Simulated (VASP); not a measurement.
# Mg3Te2O (P-6m2) in VASP: notebook

The runs below take Mg3Te2O through single point, with PBE.

All numbers are computed with VASP 6.6.1; they aren't measurements. Logs are shortened: lines on timing, memory, paths and dates and some standing lists are left out, and cuts for length are marked.

### 1 The cell of the first run

It takes space group P-6m2 (No. 187, hexagonal). Conventional cell: a = 4.278 Å, b = 4.278 Å, c = 8.611 Å, α = 90.00°, β = 90.00°, γ = 120.00°. Mg (site symmetry -6m2) has 3 Mg at 2.47 Å and 6 Te at 3.10 Å within 3.3 Å. Mg (site symmetry -6m2) has 3 O at 2.47 Å within 3.3 Å. Within 3.3 Å of Mg (site symmetry -6m2) lie 3 Mg at 2.47 Å and 6 Te at 3.10 Å. Te (site symmetry 3m) has 9 Mg at 3.10 to 3.47 Å and 3 O at 3.47 Å and 1 Te at 3.74 Å within 4.1 Å. O (site symmetry -6m2) has 3 Mg at 2.47 Å within 3.3 Å.

### 2 Single point, PBE

INCAR reads:

```
PREC = Accurate
ENCUT = 600
EDIFF = 1E-6
ISMEAR = 0
SIGMA = 0.15
LREAL = F
LASPH = T
NELM = 120
ALGO = Normal
ISIF = 2
LWAVE = F
LCHARG = T
GGA = PE
LELF = T
LVHAR = T
NBANDS = 21
GGA_COMPAT = F
```

KPOINTS reads:

```
Automatic mesh
0
Gamma
  3 3 2
```

POSCAR reads:

```
Mg3Te2O
1.0
    4.2775060617      0.0000000000      0.0000000000
   -2.1387530309      3.7044289143      0.0000000000
    0.0000000000      0.0000000000      8.6111911364
Mg Te O
3 2 1
Direct
    0.0000000000      0.0000000000      0.5000000000
    0.3333333333      0.6666666667      0.0000000000
    0.3333333333      0.6666666667      0.5000000000
    0.6666666667      0.3333333333      0.2827638860
    0.6666666667      0.3333333333      0.7172361140
    0.0000000000      0.0000000000      0.0000000000
```

Potentials or basis: VASP PAW PBE potentials, release 64 (Mg, Te, O).

Run with:

```
cat potpaw_PBE.64/Mg/POTCAR potpaw_PBE.64/Te/POTCAR potpaw_PBE.64/O/POTCAR > POTCAR
mpirun -np 1 vasp_std > vasp.out
```

OUTCAR:

```text
PREC = Accurate
   ENCUT = 600
   EDIFF = 1E-6
   ISMEAR = 0
   LREAL = F
   LASPH = T
   NELM = 120
   ISIF = 2
   GGA = PE

 ion  position               nearest neighbor table
   1  0.000  0.000  0.500-   3 2.47   3 2.47   3 2.47   5 3.10   4 3.10   5 3.10   4 3.10   5 3.10
                             4 3.10
   2  0.333  0.667  0.000-   6 2.47   6 2.47   6 2.47   4 3.47   5 3.47   4 3.47   5 3.47   4 3.47
                             5 3.47
   3  0.333  0.667  0.500-   1 2.47   1 2.47   1 2.47   4 3.10   5 3.10   4 3.10   5 3.10   5 3.10
                             4 3.10
   4  0.667  0.333  0.283-   3 3.10   3 3.10   1 3.10   1 3.10   1 3.10   3 3.10   2 3.47   2 3.47
                             2 3.47
   5  0.667  0.333  0.717-   3 3.10   3 3.10   1 3.10   1 3.10   1 3.10   3 3.10   2 3.47   2 3.47
                             2 3.47
   6  0.000  0.000  0.000-   2 2.47   2 2.47   2 2.47

  LATTYP: Found a hexagonal cell.
 ALAT       =     4.2775060617
 C/A-ratio  =     2.0131335905

  Lattice vectors:

 A1 = (   4.2775060617,   0.0000000000,   0.0000000000)
 A2 = (  -2.1387530309,   3.7044289143,   0.0000000000)
 A3 = (   0.0000000000,   0.0000000000,   8.6111911364)

Analysis of symmetry for initial positions (statically):
=====================================================================
 Subroutine PRICEL returns:
 Original cell was already a primitive cell.

 Routine SETGRP: Setting up the symmetry group for a
 hexagonal supercell.

 Subroutine GETGRP returns: Found 12 space group operations
 (whereof 12 operations were pure point group operations)
 out of a pool of 24 trial point group operations.

The static configuration has the point symmetry D_3h.

Analysis of symmetry for dynamics (positions and initial velocities):
=====================================================================
 Subroutine PRICEL returns:
 Original cell was already a primitive cell.

 Routine SETGRP: Setting up the symmetry group for a
 hexagonal supercell.

 Subroutine GETGRP returns: Found 12 space group operations
 (whereof 12 operations were pure point group operations)
 out of a pool of 24 trial point group operations.

The dynamic configuration has the point symmetry D_3h.

 Subroutine INISYM returns: Found 12 space group operations
 (whereof 12 operations are pure point group operations),
 and found     1 'primitive' translations

----------------------------------------------------------------------------------------

                                     Primitive cell

  volume of cell :     136.4505

  direct lattice vectors                    reciprocal lattice vectors
     4.277506062  0.000000000  0.000000000     0.233781083  0.134973571  0.000000000
    -2.138753031  3.704428914  0.000000000     0.000000000  0.269947142  0.000000000
     0.000000000  0.000000000  8.611191136     0.000000000  0.000000000  0.116127953

  length of vectors
     4.277506062  4.277506062  8.611191136     0.269947143  0.269947142  0.116127953

  position of ions in fractional coordinates (direct lattice)
     0.000000000  0.000000000  0.500000000
     0.333333333  0.666666667  0.000000000
     0.333333333  0.666666667  0.500000000
     0.666666667  0.333333333  0.282763886
     0.666666667  0.333333333  0.717236114
     0.000000000  0.000000000  0.000000000

  ion indices of the primitive-cell ions
   primitive index   ion index
                 1           1
                 2           2
                 3           3
                 4           4
                 5           5
                 6           6

----------------------------------------------------------------------------------------

 KPOINTS: Automatic mesh

Automatic generation of k-mesh.
 Grid dimensions read from file:
 generate k-points for:    3    3    2

 Generating k-lattice:

  Cartesian coordinates                     Fractional coordinates (reciprocal lattice)
     0.077927028  0.044991190  0.000000000     0.333333333 -0.000000000  0.000000000
     0.000000000  0.089982381  0.000000000     0.000000000  0.333333333  0.000000000
     0.000000000  0.000000000  0.058063977     0.000000000  0.000000000  0.500000000

  Length of vectors
     0.089982381  0.089982381  0.058063977

  Shift w.r.t. Gamma in fractional coordinates (k-lattice)
     0.000000000  0.000000000  0.000000000

 Subroutine IBZKPT returns following result:
 ===========================================

 Found      6 irreducible k-points:

 Following reciprocal coordinates:
            Coordinates               Weight
  0.000000  0.000000  0.000000      1.000000
  0.333333  0.000000  0.000000      6.000000
  0.333333  0.333333  0.000000      2.000000
  0.000000  0.000000  0.500000      1.000000
  0.333333  0.000000  0.500000      6.000000
  0.333333  0.333333  0.500000      2.000000
   k-points           NKPTS =      6   k-points in BZ     NKDIM =      6   number of bands    NBANDS=     21
   number of dos      NEDOS =    301   number of ions     NIONS =      6
   total plane-waves  NPLWV =  90720
   dimension x,y,z NGX =    36 NGY =   36 NGZ =   70
   dimension x,y,z NGXF=    72 NGYF=   72 NGZF=  140
   ions per type =               3   2   1
   NGX,Y,Z   is equivalent  to a cutoff of  13.99, 13.99, 13.51 a.u.
   NGXF,Y,Z  is equivalent  to a cutoff of  27.98, 27.98, 27.03 a.u.
 SYSTEM =  unknown system
   PREC   = accura    normal or accurate (medium, high low for compatibility)
   ISTART =      0    job   : 0-new  1-cont  2-samecut
   ICHARG =      2    charge: 1-file 2-atom 10-const
   ISPIN  =      1    spin polarized calculation?
   LNONCOLLINEAR =      F non collinear calculations
   LSORBIT =      F    spin-orbit coupling
   LASPH  =      T    aspherical Exc in radial PAW
   ENCUT  =  600.0 eV  44.10 Ry    6.64 a.u.   8.54  8.54 17.20*2*pi/ulx,y,z
   NELM   =    120;   NELMIN=  2; NELMDL= -5     # of ELM steps
   EDIFF  = 0.1E-05   stopping-criterion for ELM
   LREAL  =      F    real-space projection
   EDIFFG = 0.1E-04   stopping-criterion for IOM
   NSW    =      0    number of steps for IOM
   IBRION =     -1    ionic relax: 0-MD 1-quasi-New 2-CG
   NFREE  =      0    steps in history (QN), initial steepest desc. (CG)
   ISIF   =      2    stress and relaxation
   ISYM   =      2    0-nonsym 1-usesym 2-fastsym
   POTIM  = 0.5000    time-step for ionic-motion
   TEBEG  =    0.0;   TEEND  =   0.0 temperature during run
   PSTRESS=    0.0 pullay stress
   NELECT =      24.0000    total number of electrons
   NUPDOWN=      -1.0000    fix difference up-down
   EMIN   =  10.00;   EMAX   =-10.00  energy-range for DOS
   EFERMI =   0.00;   METHOD = LEGACY
   ISMEAR =     0;   SIGMA  =   0.15  broadening in eV -4-tet -1-fermi 0-gaus
   EFERMI_NEDOS =   21; number of points for ismear=-14 and -15
   IALGO  =     38    algorithm
   IMIX   =      4    mixing-type and parameters
     AMIX     =   0.40;   BMIX     =  1.00
     AMIX_MAG =   1.60;   BMIX_MAG =  1.00
  volume/ion in A,a.u.               =      22.74       153.47
  Fermi-wavevector in a.u.,A,eV,Ry     =   0.917248  1.733348 11.447184  0.841344
  Thomas-Fermi vector in A             =   2.042196
   LORBIT       =      0    0 simple, 1 ext, 2 COOP (PROOUT), +10 PAW based schemes
   GGA     = PE    functional components
   LHFCALC =     F    Hartree Fock is set to
   AEXX    =    0.0000 exact exchange contribution
   IVDW    =     0    specifies the selected vdW correction
   LEPSILON=     F    determine dielectric tensor
   LRPA    =     F    only Hartree local field effects (RPA)
 non-spin polarized calculation
 Gauss-broadening in eV      SIGMA  =   0.15
  energy-cutoff  :      600.00
  volume of cell :      136.45
 maximum number of plane-waves:      4606
 NGX is ok and might be reduce to    36
   NGX = 17   NGY = 17   NGZ = 35

 number of electron      24.0000000 magnetization

 Free energy of the ion-electron system (eV)
  ---------------------------------------------------
  ext. energy  EPLUGINS =         0.00000000
  ---------------------------------------------------
  free energy    TOTEN  =       -17.15714744 eV

  energy without entropy =      -17.13615215  energy(sigma->0) =      -17.14664980

 E-fermi :   4.3430     XC(G=0):  -9.0305

 val. band max:        4.2710080926   @ k =   0.0000   0.0000   0.0000
 cond. band min:       4.6122084115   @ k =   0.3333   0.0000   0.0000
 fundamental gap:      0.3412003189
 Fermi energy:         4.3430373968

 k-point     1 :       0.0000    0.0000    0.0000
  band No.  band energies     occupation
      1     -11.2783      2.00000
      2      -7.6028      2.00000
      3      -6.7641      2.00000
      4      -1.0740      2.00000
      5       1.9734      2.00000
      6       2.6533      2.00000
[... 13 lines left out ...]
     20       9.3378      0.00000
     21       9.8788      0.00000

 k-point     2 :       0.3333    0.0000    0.0000
  band No.  band energies     occupation
      1     -11.2185      2.00000
      2      -7.0517      2.00000
      3      -6.3111      2.00000
      4      -1.1027      2.00000
      5       0.0509      2.00000
      6       0.8456      2.00000
[... 13 lines left out ...]
     20      10.5356      0.00000
     21      11.0735      0.00000

 k-point     3 :       0.3333    0.3333    0.0000
  band No.  band energies     occupation
      1     -11.1890      2.00000
      2      -6.7000      2.00000
      3      -6.0378      2.00000
      4      -0.8372      2.00000
      5      -0.6319      2.00000
      6       0.2688      2.00000
[... 13 lines left out ...]
     20       9.9698      0.00000
     21      10.4450      0.00000

 k-point     4 :       0.0000    0.0000    0.5000
  band No.  band energies     occupation
      1     -11.2773      2.00000
      2      -7.6255      2.00000
      3      -6.7398      2.00000
      4      -1.0005      2.00000
      5       1.8530      2.00000
      6       2.8323      2.00000
[... 13 lines left out ...]
     20       9.7529      0.00000
     21       9.8406      0.00000

 k-point     5 :       0.3333    0.0000    0.5000
  band No.  band energies     occupation
      1     -11.2182      2.00000
      2      -7.0412      2.00000
      3      -6.3341      2.00000
      4      -1.0162      2.00000
      5       0.3046      2.00000
      6       0.7312      2.00000
[... 13 lines left out ...]
     20      10.5792      0.00000
     21      10.8425      0.00000

 k-point     6 :       0.3333    0.3333    0.5000
  band No.  band energies     occupation
      1     -11.1890      2.00000
      2      -6.6680      2.00000
      3      -6.0870      2.00000
      4      -0.7427      2.00000
      5      -0.6871      2.00000
      6       0.4634      2.00000
[... 13 lines left out ...]
     20      10.2732      0.00000
     21      11.4236      0.00000

------------------------ aborting loop because EDIFF is reached ----------------------------------------

  FORCE on cell =-STRESS in cart. coord.  units (eV):
  Direction    XX          YY          ZZ          XY          YZ          ZX
  --------------------------------------------------------------------------------------
  -------------------------------------------------------------------------------------
  Total       -0.2921176     -0.2921176      0.1339090      0.0000000      0.0000000      0.0000000
  in kB       -3.4299931     -3.4299931      1.5723357      0.0000000      0.0000000      0.0000000
  external PRESSURE =      -1.7625501 kB  Pullay stress =       0.0000000 kB

 VOLUME and BASIS-vectors are now :
 -----------------------------------------------------------------------------
  energy-cutoff  :      600.00
  volume of cell :      136.45
      direct lattice vectors                 reciprocal lattice vectors
     4.277506062  0.000000000  0.000000000     0.233781083  0.134973571  0.000000000
    -2.138753031  3.704428914  0.000000000     0.000000000  0.269947142  0.000000000
     0.000000000  0.000000000  8.611191136     0.000000000  0.000000000  0.116127953

 POSITION                                       TOTAL-FORCE (eV/Angst)
 -----------------------------------------------------------------------------------
      0.00000      0.00000      4.30560        -0.000000      0.000000      0.000000
     -0.00000      2.46962      0.00000        -0.000000     -0.000000      0.000000
     -0.00000      2.46962      4.30560         0.000000     -0.000000      0.000000
      2.13875      1.23481      2.43493        -0.000000      0.000000      0.040061
      2.13875      1.23481      6.17626         0.000000      0.000000     -0.040061
      0.00000      0.00000      0.00000         0.000000      0.000000      0.000000
 -----------------------------------------------------------------------------------
    total drift:                               -0.000000      0.000000      0.000000

  FREE ENERGIE OF THE ION-ELECTRON SYSTEM (eV)
  ---------------------------------------------------
  free  energy   TOTEN  =       -17.1571474428 eV

  energy  without entropy=      -17.1361521525  energy(sigma->0) =      -17.14664980
```

Wall time 73 s (1 thread of AMD EPYC 7R13, shared host); peak memory 0.25 GiB.

Results:

| Item | Value |
| --- | --- |
| Free energy | -17.1571 eV |
| Pressure | -0.2 GPa |
| Largest force | 0.040 eV/Å |

Forces in eV/Å, atoms in the order of the input:
```
Mg   0.000  0.000  0.000
Mg   0.000  0.000  0.000
Mg   0.000  0.000  0.000
Te   0.000  0.000  0.040
Te   0.000  0.000 -0.040
O    0.000  0.000  0.000
```

Caveat: the k points lie up to 0.57 Å⁻¹ apart; spin-orbit coupling is left out, which moves the levels of the heavy elements.

(Part 1 of 2 ends here.)
